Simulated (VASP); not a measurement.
Write the native input for VASP 6.6.1 that does the following.

```yaml
Task: single point
Functional: PBEsol
Potentials_or_basis: VASP PAW PBE potentials, release 64 (Zn, O)
Cutoff: 520 eV
k_mesh: 2 × 2 × 2, shifted
Occupations: gaussian, width 0.02 eV
Spin: no spin polarisation
Dipole_correction: no
Further_INCAR_settings: LREAL = Auto; ALGO = Normal; EDIFF = 1e-06; NBANDS = 186
```

The structure of ZnO lies in POSCAR:

```
ZnO
1.0
    0.0000000000      5.5954191282      5.2139362460
   -4.8457751099     -2.7977095641      5.2139362460
    4.8457751098     -2.7977095642      5.2139362460
Zn O
18 18
Direct
    0.2772986544      0.6102538428      0.6119060694
    0.6103990001      0.6099470864      0.2789043269
    0.2770945022      0.2762104259      0.9453214839
    0.2769887143      0.9432606386      0.2787046339
    0.6102934663      0.2769991976      0.6121562055
    0.9437656981      0.6095990042      0.9453275590
    0.9437077435      0.2765024316      0.2786379370
    0.6103081874      0.9432479055      0.9454370496
    0.9435221815      0.9434158810      0.6119379060
    0.2214310861      0.5545436427      0.2230147454
    0.5546492249      0.5547278200      0.8898855726
    0.2215369314      0.2213228075      0.5562629451
    0.2208805198      0.8879609855      0.8895663466
    0.5547164061      0.2212442973      0.2231409378
    0.8884204575      0.5546511318      0.5562955607
    0.8879720575      0.2212104586      0.8895942363
    0.5549502220      0.8879631163      0.5565296618
    0.8880773653      0.8879793471      0.2229745027
    0.4033092796      0.7366498155      0.7383048424
    0.7367275680      0.7364850063      0.4050239746
    0.4032287841      0.4030067899      0.0714931591
    0.4033801749      0.0696543253      0.4049430305
    0.7367393945      0.4034034732      0.7382898966
    0.0698453726      0.7364068578      0.0715981561
    0.0699573178      0.4030102350      0.4047844661
    0.7365827815      0.0699354284      0.0715519243
    0.0700319921      0.0698789594      0.7381487512
    0.3478277078      0.6807219555      0.3492871524
    0.6812396128      0.6808048116      0.0162487372
    0.3476851163      0.3476890469      0.6826866260
    0.3477655589      0.0138501885      0.0160982152
    0.6811371077      0.3473625237      0.3495092349
    0.0146252301      0.6809903031      0.6827290926
    0.0145448661      0.3473740180      0.0159933795
    0.6811413788      0.0144894578      0.6828378832
    0.0145324785      0.0140961726      0.3494249526
```

One way to write it, as run:

INCAR

```
PREC = Accurate ; ENCUT = 520
EDIFF = 1E-6 ; ISMEAR = 0
SIGMA = 0.02 ; LREAL = Auto
LASPH = True ; NELM = 60
ALGO = Normal ; ISIF = 2
LWAVE = False ; LCHARG = True
GGA = PS ; LELF = True
LVHAR = True ; NBANDS = 186
```

KPOINTS

```
Automatic mesh
0
Gamma
  2 2 2
  0.5 0.5 0.5
```

Potentials or basis: VASP PAW PBE potentials, release 64 (Zn, O).

Run with:

```sh
$ cat potpaw_PBE.64/Zn/POTCAR potpaw_PBE.64/O/POTCAR > POTCAR
$ mpirun -np 1 vasp_std > vasp.out
```

It gave:

```
Pressure               : 1.0 GPa
Largest force          : 0.027 eV/Å
Band gap on the k mesh : 1.97 eV
```

Caveat: the PAW data sets were made with another functional, which shifts forces and pressure a little.

It took 21 min on 1 thread of AMD EPYC 7R43 64-Core Processor (Zen 3), with other jobs on the host, peak memory 0.54 GiB.
